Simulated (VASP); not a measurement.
C2H4, 6 atoms in the cell. The cell holds a molecule in a box, 6 atoms: a = 13.015 Å, b = 13.515 Å, c = 14.015 Å, α = 90.00°, β = 90.00°, γ = 90.00°. 

```yaml
Program: VASP 6.6.1
Task: single point
Functional: revPBE
Dispersion: D3(BJ)
Potentials_or_basis: VASP PAW PBE potentials, release 64 (C, H)
Cutoff: 520 eV
k_mesh: 1 × 1 × 1
Occupations: gaussian, width 0.005 eV
Spin: no spin polarisation
Dipole_correction: no
Further_INCAR_settings: ALGO = Normal; EDIFF = 1e-06; NBANDS = 15; NELMDL = -8
```

Potentials or basis: VASP PAW PBE potentials, release 64 (C, H).

Launch:

```sh
$ cat potpaw_PBE.64/C/POTCAR potpaw_PBE.64/H/POTCAR > POTCAR
$ mpirun -np 1 vasp_gam > vasp.out
```

Hardware: 1 thread of Intel Xeon 8481C, on a shared host.

Q: Estimate the wall time of this run.

A: Wall time 3 min on 1 thread of Intel Xeon 8481C (shared host), peak memory 1.6 GiB. Counts: scf iterations 27, k points 1.
